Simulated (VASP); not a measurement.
The system is TiAs.

```
Ti As
1.0
     3.58633    0.00000    0.00000
     0.00000    3.58633    0.00000
     0.00000    0.00000    2.80932
Ti As
1 1
Direct
  0.00000 0.00000 0.00000
  0.50000 0.50000 0.00000
```

Base run:

| Property | Result |
| --- | --- |
| Program | VASP 6.6.1 |
| Functional | r2SCAN |
| Potentials or basis | VASP PAW PBE potentials, release 64 (Ti_sv, As) |
| Cutoff | 550 eV |
| k mesh | 8 × 8 × 9 |
| Occupations | fermi-dirac, width 0.05 eV |
| Spin | no spin polarisation |

Its results: band gap on the k mesh zero (an odd number of electrons rules out a gap without spin polarisation); pressure 4.6 GPa.

After a change of settings the same cell gave: band gap on the k mesh zero (an odd number of electrons rules out a gap without spin polarisation); pressure 7.7 GPa. Which change was it?
A. functional from r2SCAN to PBEsol; cutoff from 550 eV to 500 eV
B. functional from r2SCAN to RPBE; cutoff from 550 eV to 500 eV
C. functional from r2SCAN to BLYP; cutoff from 550 eV to 500 eV
D. functional from r2SCAN to PBE; cutoff from 550 eV to 500 eV; occupations from fermi-dirac, width 0.05 eV to gaussian, width 0.022 eV

B.

Caveats: the cell stands under pressure; the PAW data sets were made with another functional, which shifts forces and pressure a little; an odd number of electrons without spin polarisation forces a metal; a magnetic or distorted state may lie lower.

Wall time of the runs with 2 atoms in the input: PBEsol single point, 29 s; PBE single point (4 runs), 30 to 69 s each; RPBE single point, 39 s; BLYP single point, 51 s; r2SCAN single point, 3 min. They ran on one MPI rank of Intel Xeon 8481C. Launch command: `mpirun -np 1 vasp_std > vasp.out`. Each time covers all that its run computed. The hosts were shared, so the times are rough.
